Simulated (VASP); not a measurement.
# TiO2 (I4_1/amd) in VASP: further runs

The runs below take TiO2 through single point, with HSE06, PBE-based screened hybrid with 75 % exact exchange.

All numbers are computed with VASP 6.6.1; they aren't measurements. Logs are shortened: lines on timing, memory, paths and dates and some standing lists are left out, and cuts for length are marked.

## Step 1: The cell of the first run

Symmetry: I4_1/amd, No. 141, tetragonal system. The conventional cell has a = 3.778 Å, b = 3.778 Å, c = 9.584 Å, α = 90.00°, β = 90.00°, γ = 90.00°. Ti (site symmetry -4m2) has 6 O at 1.93 to 1.99 Å within 2.6 Å. Within 2.6 Å of O (site symmetry 2mm) lie 3 Ti at 1.93 to 1.99 Å and 2 O at 2.46 Å.

## Step 2: Single point, HSE06

POSCAR reads:

```
TiO2
1.0
    2.6712058798     -2.6712807098     -0.0199768479
    2.6712058798      2.6712807098     -0.0199768479
   -2.6352899486      0.0000000000      4.8119333815
Ti O
2 4
Direct
    0.1250075032      0.8749924968      0.2500000000
    0.8749924968      0.1250075032      0.7500000000
    0.3322533869      0.0822599343      0.6645088159
    0.6677466131      0.9177400657      0.3354911841
    0.9177400657      0.6677466131      0.8354911841
    0.0822599343      0.3322533869      0.1645088159
```

INCAR.step1 reads:

```
SYSTEM = TiO2
PREC = Accurate ; ENCUT = 520
EDIFF = 1E-5 ; ISMEAR = 0
SIGMA = 0.01 ; LREAL = .False.
LASPH = .True. ; NELM = 100
ALGO = Normal ; ISIF = 2
LWAVE = .True. ; NBANDS = 33
GGA = PE ; KPAR = 4
```

INCAR.step2 reads:

```
SYSTEM = TiO2
PREC = Accurate ; ENCUT = 520
EDIFF = 1E-6 ; ISMEAR = 0
SIGMA = 0.01 ; LREAL = .False.
LASPH = .True. ; NELM = 100
ALGO = Normal ; ISIF = 2
LWAVE = .False. ; LCHARG = .True.
GGA = PE ; LHFCALC = .True.
HFSCREEN = 0.2079 ; PRECFOCK = Fast
LVHAR = .True. ; NBANDS = 33
ISTART = 1 ; KPAR = 4
```

KPOINTS reads:

```
Automatic mesh
0
Gamma
  4 4 4
  0 0 0
```

Potentials or basis: VASP PAW PBE potentials, release 64 (Ti_sv, O).

Started as:

```bash
$ cat potpaw_PBE.64/Ti_sv/POTCAR potpaw_PBE.64/O/POTCAR > POTCAR
$ cp INCAR.step1 INCAR
$ mpirun -np 4 vasp_std > vasp.out
$ cp INCAR.step2 INCAR
$ mpirun -np 4 vasp_std > vasp.out
```

OUTCAR:

```text
SYSTEM = TiO2
   PREC = Accurate
   ENCUT = 520
   EDIFF = 1E-6
   ISMEAR = 0
   LREAL = .False.
   LASPH = .True.
   NELM = 100
   ISIF = 2
   GGA = PE
   LHFCALC = .True.
   HFSCREEN = 0.2079
   PRECFOCK = Fast
   ISTART = 1

 ion  position               nearest neighbor table
   1  0.125  0.875  0.250-   4 1.93   6 1.93   6 1.93   4 1.93   3 1.99   5 1.99
   2  0.875  0.125  0.750-   5 1.93   3 1.93   5 1.93   3 1.93   6 1.99   4 1.99
   3  0.332  0.082  0.665-   2 1.93   2 1.93   1 1.99
   4  0.668  0.918  0.335-   1 1.93   1 1.93   2 1.99
   5  0.918  0.668  0.835-   2 1.93   2 1.93   1 1.99
   6  0.082  0.332  0.165-   1 1.93   1 1.93   2 1.99

  LATTYP: Found a body centered tetragonal cell.
 ALAT       =     3.7777613156
 C/A-ratio  =     2.5370004758

  Lattice vectors:

 A1 = (  -0.0359159312,  -2.6712807098,  -4.7919565336)
 A2 = (  -0.0359159312,   2.6712807098,  -4.7919565336)
 A3 = (   2.7071218110,   0.0000000000,   4.7719796857)

Analysis of symmetry for initial positions (statically):
=====================================================================
 Subroutine PRICEL returns:
 Original cell was already a primitive cell.

 Routine SETGRP: Setting up the symmetry group for a
 body centered tetragonal supercell.

 Subroutine GETGRP returns: Found  4 space group operations
 (whereof  2 operations were pure point group operations)
 out of a pool of 16 trial point group operations.

The static configuration has the point symmetry S_2 .
 The point group associated with its full space group is C_2h.

Analysis of symmetry for dynamics (positions and initial velocities):
=====================================================================
 Subroutine PRICEL returns:
 Original cell was already a primitive cell.

 Routine SETGRP: Setting up the symmetry group for a
 body centered tetragonal supercell.

 Subroutine GETGRP returns: Found  4 space group operations
 (whereof  2 operations were pure point group operations)
 out of a pool of 16 trial point group operations.

The dynamic configuration has the point symmetry S_2 .
 The point group associated with its full space group is C_2h.

 Subroutine INISYM returns: Found  4 space group operations
 (whereof  2 operations are pure point group operations),
 and found     1 'primitive' translations

----------------------------------------------------------------------------------------

                                     Primitive cell

  volume of cell :      68.3902

  direct lattice vectors                    reciprocal lattice vectors
     2.671205880 -2.671280710 -0.019976848     0.187951171 -0.187176135  0.102932812
     2.671205880  2.671280710 -0.019976848     0.187951171  0.187176135  0.102932812
    -2.635289949  0.000000000  4.811933382     0.001560567  0.000000000  0.208671332

  length of vectors
     3.777761316  3.777761316  5.486297110     0.284527173  0.284527173  0.208677167

  position of ions in fractional coordinates (direct lattice)
     0.125007503  0.874992497  0.250000000
     0.874992497  0.125007503  0.750000000
     0.332253387  0.082259934  0.664508816
     0.667746613  0.917740066  0.335491184
     0.917740066  0.667746613  0.835491184
     0.082259934  0.332253387  0.164508816

  ion indices of the primitive-cell ions
   primitive index   ion index
                 1           1
                 2           2
                 3           3
                 4           4
                 5           5
                 6           6

----------------------------------------------------------------------------------------

 KPOINTS: Automatic mesh

Automatic generation of k-mesh.
 Grid dimensions read from file:
 generate k-points for:    4    4    4

 Generating k-lattice:

  Cartesian coordinates                     Fractional coordinates (reciprocal lattice)
     0.046987793 -0.046794034  0.025733203     0.250000000  0.000000000 -0.000000000
     0.046987793  0.046794034  0.025733203     0.000000000  0.250000000 -0.000000000
     0.000390142  0.000000000  0.052167833     0.000000000  0.000000000  0.250000000

  Length of vectors
     0.071131793  0.071131793  0.052169292

  Shift w.r.t. Gamma in fractional coordinates (k-lattice)
     0.000000000  0.000000000  0.000000000

 Subroutine IBZKPT returns following result:
 ===========================================

 Found     24 irreducible k-points:

 Following reciprocal coordinates:
            Coordinates               Weight
  0.000000  0.000000  0.000000      1.000000
  0.250000  0.000000  0.000000      4.000000
 -0.000000 -0.250000  0.250000      4.000000
  0.500000  0.000000  0.000000      2.000000
  0.000000  0.500000  0.500000      2.000000
  0.250000  0.250000  0.000000      2.000000
[... 16 lines left out ...]
  0.500000  0.500000  0.250000      2.000000
  0.000000  0.000000  0.500000      1.000000
   k-points           NKPTS =     24   k-points in BZ     NKDIM =     64   number of bands    NBANDS=     33
   number of dos      NEDOS =    301   number of ions     NIONS =      6
   total plane-waves  NPLWV =  32928
   dimension x,y,z NGX =    28 NGY =   28 NGZ =   42
   dimension x,y,z NGXF=    56 NGYF=   56 NGZF=   84
   ions per type =               2   4
   NGX,Y,Z   is equivalent  to a cutoff of  12.32, 12.32, 12.73 a.u.
   NGXF,Y,Z  is equivalent  to a cutoff of  24.64, 24.64, 25.45 a.u.
 SYSTEM =  TiO2
   PREC   = accura    normal or accurate (medium, high low for compatibility)
   ISTART =      1    job   : 0-new  1-cont  2-samecut
   ICHARG =      0    charge: 1-file 2-atom 10-const
   ISPIN  =      1    spin polarized calculation?
   LNONCOLLINEAR =      F non collinear calculations
   LSORBIT =      F    spin-orbit coupling
   LASPH  =      T    aspherical Exc in radial PAW
   ENCUT  =  520.0 eV  38.22 Ry    6.18 a.u.   7.02  7.02 10.20*2*pi/ulx,y,z
   NELM   =    100;   NELMIN=  2; NELMDL=  0     # of ELM steps
   EDIFF  = 0.1E-05   stopping-criterion for ELM
   LREAL  =      F    real-space projection
   EDIFFG = 0.1E-04   stopping-criterion for IOM
   NSW    =      0    number of steps for IOM
   IBRION =     -1    ionic relax: 0-MD 1-quasi-New 2-CG
   NFREE  =      0    steps in history (QN), initial steepest desc. (CG)
   ISIF   =      2    stress and relaxation
   ISYM   =      3    0-nonsym 1-usesym 2-fastsym
   POTIM  = 0.5000    time-step for ionic-motion
   TEBEG  =    0.0;   TEEND  =   0.0 temperature during run
   PSTRESS=    0.0 pullay stress
   NELECT =      48.0000    total number of electrons
   NUPDOWN=      -1.0000    fix difference up-down
   EMIN   =  10.00;   EMAX   =-10.00  energy-range for DOS
   EFERMI =   0.00;   METHOD = LEGACY
   ISMEAR =     0;   SIGMA  =   0.01  broadening in eV -4-tet -1-fermi 0-gaus
   EFERMI_NEDOS =   21; number of points for ismear=-14 and -15
   IALGO  =     38    algorithm
   IMIX   =      1    mixing-type and parameters
     AMIX     =   0.40;   BMIX     =  1.00
     AMIX_MAG =   1.60;   BMIX_MAG =  1.00
  volume/ion in A,a.u.               =      11.40        76.92
  Fermi-wavevector in a.u.,A,eV,Ry     =   1.454869  2.749304 28.798686  2.116644
  Thomas-Fermi vector in A             =   2.571970
   LORBIT       =      0    0 simple, 1 ext, 2 COOP (PROOUT), +10 PAW based schemes
   GGA     = PE    functional components
   LHFCALC =     T    Hartree Fock is set to
   PRECFOCK=fast      Normal, Fast or Accurate (Low or Medium for compatibility)
   ENCUT4O =  -1.0   cutoff for four orbital integrals eV
   NKREDX  =     1    reduce k-point grid by
   NKREDY  =     1    reduce k-point grid by
   NKREDZ  =     1    reduce k-point grid by
   AEXX    =    0.2500 exact exchange contribution
   HFSCREEN=    0.2079 screening length (either q_TF or 0.3 A-1)
   HFSCREENC=   0.2079 screening length for correlation (either q_TF or 0.3 A-1)
   ENCUTFOCK=  -1.0 apply spherical cutoff to Coloumb kernel
   IVDW    =     0    specifies the selected vdW correction
   LEPSILON=     F    determine dielectric tensor
   LRPA    =     F    only Hartree local field effects (RPA)
 non-spin polarized calculation
 Gauss-broadening in eV      SIGMA  =   0.01
  energy-cutoff  :      520.00
  volume of cell :       68.39
 maximum number of plane-waves:      1858
  NGX = 16; NGY = 16; NGZ = 24

 number of electron      47.9999995 magnetization

 Free energy of the ion-electron system (eV)
  ---------------------------------------------------
  ext. energy  EPLUGINS =         0.00000000
  ---------------------------------------------------
  free energy    TOTEN  =       -66.43015145 eV

  energy without entropy =      -66.43015145  energy(sigma->0) =      -66.43015145

 E-fermi :   2.3721     XC(G=0):  -8.8154

 val. band max:        2.3140663291   @ k =   0.5000   0.5000   0.0000
 cond. band min:       5.9798470317   @ k =   0.0000   0.0000   0.0000
 fundamental gap:      3.6657807026
 Fermi energy:         2.3721302500

 k-point     1 :       0.0000    0.0000    0.0000
  band No.  band energies     occupation
      1     -58.3351      2.00000
      2     -58.2744      2.00000
      3     -33.1468      2.00000
      4     -32.8976      2.00000
      5     -32.8976      2.00000
      6     -32.8257      2.00000
[... 25 lines left out ...]
     32       9.2136      0.00000
     33       9.2512      0.00000

 k-point     2 :       0.2500    0.0000    0.0000
  band No.  band energies     occupation
      1     -58.3276      2.00000
      2     -58.2797      2.00000
      3     -33.1308      2.00000
      4     -32.9669      2.00000
      5     -32.9022      2.00000
      6     -32.8504      2.00000
[... 25 lines left out ...]
     32       9.7956      0.00000
     33      10.2655      0.00000
[... 754 lines left out ...]
     32      10.5514      0.00000
     33      11.5638      0.00000

 k-point    24 :       0.0000    0.0000    0.5000
  band No.  band energies     occupation
      1     -58.3049      2.00000
      2     -58.3049      2.00000
      3     -32.9379      2.00000
      4     -32.9379      2.00000
      5     -32.9251      2.00000
      6     -32.9251      2.00000
[... 25 lines left out ...]
     32       8.8450      0.00000
     33       9.7604      0.00000

------------------------ aborting loop because EDIFF is reached ----------------------------------------

  FORCE on cell =-STRESS in cart. coord.  units (eV):
  Direction    XX          YY          ZZ          XY          YZ          ZX
  --------------------------------------------------------------------------------------
  -------------------------------------------------------------------------------------
  Total       -0.7664377     -0.7668928     -0.9411742      0.0000000      0.0000000     -0.0025613
  in kB      -17.9553280    -17.9659906    -22.0488770      0.0000000      0.0000000     -0.0600036
  external PRESSURE =     -19.3233985 kB  Pullay stress =       0.0000000 kB

 VOLUME and BASIS-vectors are now :
 -----------------------------------------------------------------------------
  energy-cutoff  :      520.00
  volume of cell :       68.39
      direct lattice vectors                 reciprocal lattice vectors
     2.671205880 -2.671280710 -0.019976848     0.187951171 -0.187176135  0.102932812
     2.671205880  2.671280710 -0.019976848     0.187951171  0.187176135  0.102932812
    -2.635289949  0.000000000  4.811933382     0.001560567  0.000000000  0.208671332

 POSITION                                       TOTAL-FORCE (eV/Angst)
 -----------------------------------------------------------------------------------
      2.01238      2.00342      1.18301         0.000000      0.000105     -0.000000
      0.69474     -2.00342      3.58897         0.000000     -0.000105     -0.000000
     -0.64392     -0.66780      3.18929        -0.001427      0.000035     -0.131145
      3.35104      0.66780      1.58269         0.001427     -0.000035      0.131145
      2.03340     -0.66780      3.98865         0.001427      0.000035      0.131145
      0.67372      0.66780      0.78332        -0.001427     -0.000035     -0.131145
 -----------------------------------------------------------------------------------
    total drift:                                0.000001      0.000001     -0.000001

  FREE ENERGIE OF THE ION-ELECTRON SYSTEM (eV)
  ---------------------------------------------------
  free  energy   TOTEN  =       -66.4301514494 eV

  energy  without entropy=      -66.4301514494  energy(sigma->0) =      -66.43015145
```

Run time: 23 min. Hardware: 4 MPI ranks of AMD EPYC 7R13 (Zen 3), shared host; peak memory 0.3 GiB.

What came out:

* Free energy: -66.4302 eV
* Pressure: -1.9 GPa
* Largest force: 0.131 eV/Å
* Band gap on the k mesh: 3.67 eV (least direct gap 3.96 eV)

Forces in eV/Å, atoms in the order of the input:
```
Ti   0.000  0.000  0.000
Ti   0.000  0.000  0.000
O   -0.001  0.000 -0.131
O    0.001  0.000  0.131
O    0.001  0.000  0.131
O   -0.001  0.000 -0.131
```

Stress tensor (GPa, compression positive):
```
-1.80  0.00 -0.01
 0.00 -1.80  0.00
-0.01  0.00 -2.20
```

Caveat: the k points lie up to 0.45 Å⁻¹ apart; the PAW data sets were made with another functional, which shifts forces and pressure a little. A k mesh can miss the band edges.

## Step 3: Single point, PBE-based screened hybrid with 75 % exact exchange

POSCAR is that of step 2.

INCAR.step1 reads:

```
SYSTEM = TiO2
PREC = Accurate
ENCUT = 520
EDIFF = 1E-5
ISMEAR = 0
SIGMA = 0.01
LREAL = .False.
LASPH = .True.
NELM = 100
ALGO = Normal
ISIF = 2
LWAVE = .True.
NBANDS = 33
GGA = PE
KPAR = 4
```

INCAR.step2 reads:

```
SYSTEM = TiO2
PREC = Accurate
ENCUT = 520
EDIFF = 1E-6
ISMEAR = 0
SIGMA = 0.01
LREAL = .False.
LASPH = .True.
NELM = 100
ALGO = Normal
ISIF = 2
LWAVE = .False.
LCHARG = .True.
GGA = PE
LHFCALC = .True.
AEXX = 0.75
HFSCREEN = 0.3
PRECFOCK = Fast
LVHAR = .True.
NBANDS = 33
ISTART = 1
KPAR = 4
```

KPOINTS is that of step 2.

Potentials or basis: VASP PAW PBE potentials, release 64 (Ti_sv, O).

Started as:

```bash
$ cat potpaw_PBE.64/Ti_sv/POTCAR potpaw_PBE.64/O/POTCAR > POTCAR
$ cp INCAR.step1 INCAR
$ mpirun -np 4 vasp_std > vasp.out
$ cp INCAR.step2 INCAR
$ mpirun -np 4 vasp_std > vasp.out
```

It took 25 min on 4 MPI ranks of AMD EPYC 7R13 (Zen 3), shared host; peak memory 0.3 GiB.

It converged, with:

```
Free energy            : -88.8026 eV
Pressure               : -13.3 GPa
Largest force          : 0.501 eV/Å
Band gap on the k mesh : 6.62 eV (least direct gap 6.95 eV)
```

Forces on the atoms (eV/Å):
```
Ti   0.000  0.000  0.000
Ti   0.000  0.000  0.000
O   -0.005  0.000 -0.501
O    0.005  0.000  0.501
O    0.005  0.000  0.501
O   -0.005  0.000 -0.501
```

Stress tensor (GPa, compression positive):
```
-12.69   0.00  -0.02
  0.00 -12.69   0.00
 -0.02   0.00 -14.38
```

Levels at points of the mesh, in eV from the valence-band top:
```tsv
k point	band 22	band 23	band 24	band 25	band 26	band 27
(0.00, 0.00, 0.00)	-0.75	-0.51	-0.51	6.62	7.65	8.92
(0.50, 0.00, 0.00)	-1.07	-0.99	-0.75	8.08	8.29	8.38
(0.00, 0.50, 0.50)	-1.07	-0.99	-0.75	8.08	8.29	8.38
(0.50, 0.50, 0.00)	-2.27	0.00	0.00	8.16	8.16	8.62
(0.50, 0.50, 0.50)	-2.27	0.00	0.00	8.16	8.16	8.62
(0.00, 0.00, 0.50)	-1.53	-0.06	-0.06	7.11	7.11	8.91
```

Caveat: the k points lie up to 0.45 Å⁻¹ apart; the PAW data sets were made with another functional, which shifts forces and pressure a little.
